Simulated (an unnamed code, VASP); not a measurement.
**One calculation of LuSe, two programs**

```
Lu Se
1.0
     0.00000    2.75032    2.75032
     2.75032    0.00000    2.75032
     2.75032    2.75032    0.00000
Lu Se
1 1
Direct
  0.00000 0.00000 0.00000
  0.50000 0.50000 0.50000
```

Change from the starting cell: volume scaled by 0.96.

Alike in both runs: task single point; functional PBEsol; k mesh 9 × 9 × 9; occupations fermi-dirac, width 0.02 eV; no spin polarisation.

|  | VASP | unnamed code |
| --- | --- | --- |
| version | VASP 6.6.1 | unnamed code |
| potentials or method | VASP PAW PBE potentials, release 64 (Lu, Se), cutoff 520 eV | all-electron LAPW, scalar-relativistic |

The unnamed code gave:

```
pressure (GPa) : 2.7
```

Question: Estimate VASP's values.

Answer: Pressure (GPa): 3.2.

VASP's potentials were made for PBE, not for PBEsol. The unnamed code ran all-electron here, and VASP with PAW potentials.

Spin-orbit coupling is off throughout.

Cost of the runs:

- unnamed code: 11 s of wall time on 1 thread of an Intel Xeon 6975P-C (Granite Rapids), started by `dft run input.yaml --threads 1 --pin off --max-ram 3072MiB --backend cpu --events-out ev --progress --plain --runs-dir out`.

Each run was timed once on a host shared with other jobs, which can slow it. A run may also have computed things that aren't shown. The unnamed code was a development build. These times show the scale of the cost.
